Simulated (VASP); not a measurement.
# HfSeS in VASP: notebook

HfSeS is run at these levels: PBE+D3(BJ); tasks: single point.

Everything below comes from runs of VASP 6.6.1. Logs are shortened: lines on timing, memory, paths and dates and some standing lists are left out, and cuts for length are marked.

## (1) The cell of the first run

The cell holds a slab with vacuum, 3 atoms: a = 3.580 Å, b = 3.580 Å, c = 32.000 Å, α = 90.00°, β = 90.00°, γ = 120.00°.

## (2) Single point, PBE+D3(BJ)

The input, INCAR:

```
SYSTEM = HfSeS
PREC = Accurate ; ENCUT = 400
EDIFF = 1E-6 ; ISMEAR = 0
SIGMA = 0.1 ; LREAL = .False.
LASPH = .True. ; NELM = 120
ALGO = Normal ; ISIF = 2
LWAVE = .False. ; LCHARG = .False.
LDIPOL = .True. ; IDIPOL = 3
DIPOL = 0.5 0.5 0.500 ; GGA = PE
IVDW = 12 ; NBANDS = 18
GGA_COMPAT = .False. ; NELMDL = -8
```

The input, KPOINTS:

```
Automatic mesh
0
Gamma
  6 6 1
  0 0 0
```

The input, POSCAR:

```
HfSeS
1.0
    3.5795964890      0.0000000000      0.0000000000
   -1.7897982445      3.1000214947      0.0000000000
    0.0000000000      0.0000000000     32.0000000000
Hf S Se
1 1 1
Direct
    0.0000000000      0.0000000000      0.5024125023
    0.3333333333      0.6666666667      0.5495222090
    0.3333333333      0.6666666667      0.4480652886
```

Potentials or basis: VASP PAW PBE potentials, release 64 (Hf_pv, S, Se).

On the command line:

```bash
$ cat potpaw_PBE.64/Hf_pv/POTCAR potpaw_PBE.64/S/POTCAR potpaw_PBE.64/Se/POTCAR > POTCAR
$ mpirun -np 1 vasp_std > vasp.out
```

OUTCAR:

```text
SYSTEM = HfSeS
   PREC = Accurate
   ENCUT = 400
   EDIFF = 1E-6
   ISMEAR = 0
   LREAL = .False.
   LASPH = .True.
   NELM = 120
   ISIF = 2
   GGA = PE
   IVDW = 12
   NELMDL = -8
 IVDW          = 12

 ion  position               nearest neighbor table
   1  0.000  0.000  0.502-   2 2.56   2 2.56   2 2.56   3 2.70   3 2.70   3 2.70
   2  0.333  0.667  0.550-   1 2.56   1 2.56   1 2.56
   3  0.333  0.667  0.448-   1 2.70   1 2.70   1 2.70

  LATTYP: Found a hexagonal cell.
 ALAT       =     3.5795964890
 C/A-ratio  =     8.9395550863

  Lattice vectors:

 A1 = (   3.5795964890,   0.0000000000,   0.0000000000)
 A2 = (  -1.7897982445,   3.1000214947,   0.0000000000)
 A3 = (   0.0000000000,   0.0000000000,  32.0000000000)

Analysis of symmetry for initial positions (statically):
=====================================================================
 Subroutine PRICEL returns:
 Original cell was already a primitive cell.

 Routine SETGRP: Setting up the symmetry group for a
 hexagonal supercell.

 Subroutine GETGRP returns: Found  6 space group operations
 (whereof  6 operations were pure point group operations)
 out of a pool of 24 trial point group operations.

The static configuration has the point symmetry C_3v.

Analysis of symmetry for dynamics (positions and initial velocities):
=====================================================================
 Subroutine PRICEL returns:
 Original cell was already a primitive cell.

 Routine SETGRP: Setting up the symmetry group for a
 hexagonal supercell.

 Subroutine GETGRP returns: Found  6 space group operations
 (whereof  6 operations were pure point group operations)
 out of a pool of 24 trial point group operations.

The dynamic configuration has the point symmetry C_3v.

 Subroutine INISYM returns: Found  6 space group operations
 (whereof  6 operations are pure point group operations),
 and found     1 'primitive' translations

----------------------------------------------------------------------------------------

                                     Primitive cell

  volume of cell :     355.0984

  direct lattice vectors                    reciprocal lattice vectors
     3.579596489  0.000000000  0.000000000     0.279361096  0.161289204  0.000000000
    -1.789798245  3.100021495  0.000000000     0.000000000  0.322578408  0.000000000
     0.000000000  0.000000000 32.000000000     0.000000000  0.000000000  0.031250000

  length of vectors
     3.579596489  3.579596489 32.000000000     0.322578408  0.322578408  0.031250000

  position of ions in fractional coordinates (direct lattice)
     0.000000000  0.000000000  0.502412502
     0.333333333  0.666666667  0.549522209
     0.333333333  0.666666667  0.448065289

  ion indices of the primitive-cell ions
   primitive index   ion index
                 1           1
                 2           2
                 3           3

----------------------------------------------------------------------------------------

 KPOINTS: Automatic mesh

Automatic generation of k-mesh.
 Grid dimensions read from file:
 generate k-points for:    6    6    1

 Generating k-lattice:

  Cartesian coordinates                     Fractional coordinates (reciprocal lattice)
     0.046560183  0.026881534  0.000000000     0.166666667  0.000000000  0.000000000
     0.000000000  0.053763068  0.000000000     0.000000000  0.166666667  0.000000000
     0.000000000  0.000000000  0.031250000     0.000000000  0.000000000  1.000000000

  Length of vectors
     0.053763068  0.053763068  0.031250000

  Shift w.r.t. Gamma in fractional coordinates (k-lattice)
     0.000000000  0.000000000  0.000000000

 Subroutine IBZKPT returns following result:
 ===========================================

 Found      7 irreducible k-points:

 Following reciprocal coordinates:
            Coordinates               Weight
  0.000000  0.000000  0.000000      1.000000
  0.166667 -0.000000  0.000000      6.000000
  0.333333 -0.000000  0.000000      6.000000
  0.500000 -0.000000  0.000000      3.000000
  0.166667  0.166667  0.000000      6.000000
  0.333333  0.166667  0.000000     12.000000
  0.333333  0.333333  0.000000      2.000000
   k-points           NKPTS =      7   k-points in BZ     NKDIM =      7   number of bands    NBANDS=     18
   number of dos      NEDOS =    301   number of ions     NIONS =      3
   total plane-waves  NPLWV = 120960
   dimension x,y,z NGX =    24 NGY =   24 NGZ =  210
   dimension x,y,z NGXF=    48 NGYF=   48 NGZF=  420
   ions per type =               1   1   1
   NGX,Y,Z   is equivalent  to a cutoff of  11.15, 11.15, 10.91 a.u.
   NGXF,Y,Z  is equivalent  to a cutoff of  22.29, 22.29, 21.82 a.u.
 SYSTEM =  HfSeS
   PREC   = accura    normal or accurate (medium, high low for compatibility)
   ISTART =      0    job   : 0-new  1-cont  2-samecut
   ICHARG =      2    charge: 1-file 2-atom 10-const
   ISPIN  =      1    spin polarized calculation?
   LNONCOLLINEAR =      F non collinear calculations
   LSORBIT =      F    spin-orbit coupling
   LASPH  =      T    aspherical Exc in radial PAW
   ENCUT  =  400.0 eV  29.40 Ry    5.42 a.u.   5.84  5.84 52.18*2*pi/ulx,y,z
   NELM   =    120;   NELMIN=  2; NELMDL= -8     # of ELM steps
   EDIFF  = 0.1E-05   stopping-criterion for ELM
   LREAL  =      F    real-space projection
   EDIFFG = 0.1E-04   stopping-criterion for IOM
   NSW    =      0    number of steps for IOM
   IBRION =     -1    ionic relax: 0-MD 1-quasi-New 2-CG
   NFREE  =      0    steps in history (QN), initial steepest desc. (CG)
   ISIF   =      2    stress and relaxation
   ISYM   =      2    0-nonsym 1-usesym 2-fastsym
   POTIM  = 0.5000    time-step for ionic-motion
   TEBEG  =    0.0;   TEEND  =   0.0 temperature during run
   PSTRESS=    0.0 pullay stress
   NELECT =      22.0000    total number of electrons
   NUPDOWN=      -1.0000    fix difference up-down
   EMIN   =  10.00;   EMAX   =-10.00  energy-range for DOS
   EFERMI =   0.00;   METHOD = LEGACY
   ISMEAR =     0;   SIGMA  =   0.10  broadening in eV -4-tet -1-fermi 0-gaus
   EFERMI_NEDOS =   21; number of points for ismear=-14 and -15
   IALGO  =     38    algorithm
   IMIX   =      4    mixing-type and parameters
     AMIX     =   0.40;   BMIX     =  1.00
     AMIX_MAG =   1.60;   BMIX_MAG =  1.00
  volume/ion in A,a.u.               =     118.37       798.77
  Fermi-wavevector in a.u.,A,eV,Ry     =   0.647788  1.224142  5.709401  0.419629
  Thomas-Fermi vector in A             =   1.716209
   LORBIT       =      0    0 simple, 1 ext, 2 COOP (PROOUT), +10 PAW based schemes
   GGA     = PE    functional components
   LHFCALC =     F    Hartree Fock is set to
   AEXX    =    0.0000 exact exchange contribution
   IVDW    =    12    specifies the selected vdW correction
   LEPSILON=     F    determine dielectric tensor
   LRPA    =     F    only Hartree local field effects (RPA)
 non-spin polarized calculation
 Gauss-broadening in eV      SIGMA  =   0.10
  energy-cutoff  :      400.00
  volume of cell :      355.10
 maximum number of plane-waves:      6470
 NGX is ok and might be reduce to    24
   NGX = 11   NGY = 11   NGZ =105

 dipolmoment           0.000000      0.000000      0.007683 electrons x Angstroem

 number of electron      22.0000004 magnetization

 dipolmoment           0.000000      0.000000     -0.003644 electrons x Angstroem

 Free energy of the ion-electron system (eV)
  ---------------------------------------------------
  ext. energy  EPLUGINS =         0.00000000
  ---------------------------------------------------
  free energy    TOTEN  =       -21.36037665 eV

  energy without entropy =      -21.36037665  energy(sigma->0) =      -21.36037665

 E-fermi :  -4.2193     XC(G=0):  -2.2493

 val. band max:       -4.6658534240   @ k =   0.0000   0.0000   0.0000
 cond. band min:      -3.7150894274   @ k =   0.5000  -0.0000   0.0000
 fundamental gap:      0.9507639966
 Fermi energy:        -4.2192862465

 k-point     1 :       0.0000    0.0000    0.0000
  band No.  band energies     occupation
      1     -34.9866      2.00000
      2     -34.9866      2.00000
      3     -34.9856      2.00000
      4     -17.4103      2.00000
      5     -16.1618      2.00000
      6      -8.8557      2.00000
[... 10 lines left out ...]
     17      -0.2764      0.00000
     18       1.4941      0.00000

 k-point     2 :       0.1667   -0.0000    0.0000
  band No.  band energies     occupation
      1     -35.0400      2.00000
      2     -34.9987      2.00000
      3     -34.9748      2.00000
      4     -17.1315      2.00000
      5     -16.0720      2.00000
      6      -8.4917      2.00000
[... 10 lines left out ...]
     17       1.1070      0.00000
     18       1.9602      0.00000

 k-point     3 :       0.3333   -0.0000    0.0000
  band No.  band energies     occupation
      1     -35.1448      2.00000
      2     -35.0229      2.00000
      3     -34.9533      2.00000
      4     -16.5227      2.00000
      5     -15.8647      2.00000
      6      -8.5126      2.00000
[... 10 lines left out ...]
     17       2.1392      0.00000
     18       2.9206      0.00000

 k-point     4 :       0.5000   -0.0000    0.0000
  band No.  band energies     occupation
      1     -35.1963      2.00000
      2     -35.0350      2.00000
      3     -34.9426      2.00000
      4     -16.1949      2.00000
      5     -15.7297      2.00000
      6      -9.0536      2.00000
[... 10 lines left out ...]
     17       1.4286      0.00000
     18       3.4549      0.00000

 k-point     5 :       0.1667    0.1667    0.0000
  band No.  band energies     occupation
      1     -35.1091      2.00000
      2     -35.0269      2.00000
      3     -34.9587      2.00000
      4     -16.6831      2.00000
      5     -15.9205      2.00000
      6      -7.9832      2.00000
[... 10 lines left out ...]
     17       2.4003      0.00000
     18       2.7596      0.00000

 k-point     6 :       0.3333    0.1667    0.0000
  band No.  band energies     occupation
      1     -35.1703      2.00000
      2     -35.0617      2.00000
      3     -34.9426      2.00000
      4     -16.2017      2.00000
      5     -15.7267      2.00000
      6      -8.6385      2.00000
[... 10 lines left out ...]
     17       2.2538      0.00000
     18       3.6595      0.00000

 k-point     7 :       0.3333    0.3333    0.0000
  band No.  band energies     occupation
      1     -35.1471      2.00000
      2     -35.1173      2.00000
      3     -34.9372      2.00000
      4     -16.0480      2.00000
      5     -15.6372      2.00000
      6      -8.1743      2.00000
[... 10 lines left out ...]
     17       2.7417      0.00000
     18       2.8680      0.00000

------------------------ aborting loop because EDIFF is reached ----------------------------------------

 vacuum level on the upper side and lower side of the slab       (xc-potential included)        -0.038         0.021

 Edisp (eV)   -0.74465

 E8    (eV) :    -0.3512

  FORCE on cell =-STRESS in cart. coord.  units (eV):
  Direction    XX          YY          ZZ          XY          YZ          ZX
  --------------------------------------------------------------------------------------
  -------------------------------------------------------------------------------------
  Total      -0.19456    -0.19456    -0.18247    -0.00000     0.00000     0.00000
  in kB      -0.87786    -0.87786    -0.82328    -0.00000     0.00000     0.00000
  external pressure =       -0.86 kB  Pullay stress =        0.00 kB

 VOLUME and BASIS-vectors are now :
 -----------------------------------------------------------------------------
  energy-cutoff  :      400.00
  volume of cell :      355.10
      direct lattice vectors                 reciprocal lattice vectors
     3.579596489  0.000000000  0.000000000     0.279361096  0.161289204  0.000000000
    -1.789798245  3.100021495  0.000000000     0.000000000  0.322578408  0.000000000
     0.000000000  0.000000000 32.000000000     0.000000000  0.000000000  0.031250000

 POSITION                                       TOTAL-FORCE (eV/Angst)
 -----------------------------------------------------------------------------------
      0.00000      0.00000     16.07720         0.000000      0.000000     -0.000163
     -0.00000      2.06668     17.58471        -0.000000      0.000000     -0.048066
     -0.00000      2.06668     14.33809         0.000000     -0.000000      0.048229
 -----------------------------------------------------------------------------------
    total drift:                                0.000000     -0.000000      0.000772

  FREE ENERGIE OF THE ION-ELECTRON SYSTEM (eV)
  ---------------------------------------------------
  free  energy   TOTEN  =       -22.1050231423 eV

  energy  without entropy=      -22.1050231423  energy(sigma->0) =      -22.10502314

 vacuum level on the upper side and lower side of the slab         1.809         1.869
```

It took 75 s on 1 thread of Intel Xeon 8481C, shared host; peak memory 0.34 GiB.

Results:

* Free energy: -22.1050 eV
* Largest force: 0.048 eV/Å
* Band gap on the k mesh: 0.95 eV (least direct gap 1.28 eV)
* Dispersion energy per atom: -0.248 eV

Forces on the atoms (eV/Å):
```
Hf   0.000  0.000  0.000
S    0.000  0.000 -0.048
Se   0.000  0.000  0.048
```

Levels at points of the mesh, in eV from the valence-band top:
| k point | band 9 | band 10 | band 11 | band 12 | band 13 | band 14 |
| --- | --- | --- | --- | --- | --- | --- |
| (0.00, 0.00, 0.00) | -0.49 | 0.00 | 0.00 | 2.53 | 4.14 | 4.14 |
| (0.50, 0.00, 0.00) | -1.86 | -0.40 | -0.33 | 0.95 | 4.61 | 4.81 |

Caveat: spin-orbit coupling is left out, which moves the levels of the heavy elements.

## (3) Single point, PBE+D3(BJ)

The input, INCAR:

```
PREC = Accurate
ENCUT = 400
EDIFF = 1E-6
ISMEAR = 0
SIGMA = 0.02
LREAL = F
LASPH = T
NELM = 120
ALGO = Normal
ISIF = 2
LWAVE = F
LCHARG = F
LDIPOL = T
IDIPOL = 3
DIPOL = 0.5 0.5 0.500
GGA = PE
IVDW = 12
NBANDS = 18
GGA_COMPAT = F
NELMDL = -8
```

The input, KPOINTS:

```
Automatic mesh
0
Gamma
  9 9 1
```

The input, POSCAR:

```
HfSeS
1.0
    3.5768031313      0.0000000000      0.0000000000
   -1.7884015656      3.0976023760      0.0000000000
    0.0000000000      0.0000000000     32.0000000000
Hf S Se
1 1 1
Direct
    0.0000000000      0.0000000000      0.5024147541
    0.3333333333      0.6666666667      0.5495635757
    0.3333333333      0.6666666667      0.4480216701
```

Potentials or basis: VASP PAW PBE potentials, release 64 (Hf_pv, S, Se).

On the command line:

```bash
$ cat potpaw_PBE.64/Hf_pv/POTCAR potpaw_PBE.64/S/POTCAR potpaw_PBE.64/Se/POTCAR > POTCAR
$ mpirun -np 1 vasp_std > vasp.out
```

Wall time 91 s (1 thread of Intel Xeon (Emerald Rapids), shared host); peak memory 0.35 GiB.

It converged, with:

```yaml
Free_energy: -22.1096 eV
Largest_force: 0.051 eV/Å
Band_gap_on_the_k_mesh: 0.93 eV (least direct gap 1.27 eV)
Dispersion_energy_per_atom: -0.249 eV
```

Forces in eV/Å, atoms in the order of the input:
```
Hf   0.000  0.000  0.012
S    0.000  0.000 -0.051
Se   0.000  0.000  0.040
```

Levels at points of the mesh, in eV from the valence-band top:
| k point | band 9 | band 10 | band 11 | band 12 | band 13 | band 14 |
| --- | --- | --- | --- | --- | --- | --- |
| (0.00, 0.00, 0.00) | -0.50 | 0.00 | 0.00 | 2.52 | 4.14 | 4.14 |

Caveat: spin-orbit coupling is left out, which moves the levels of the heavy elements.
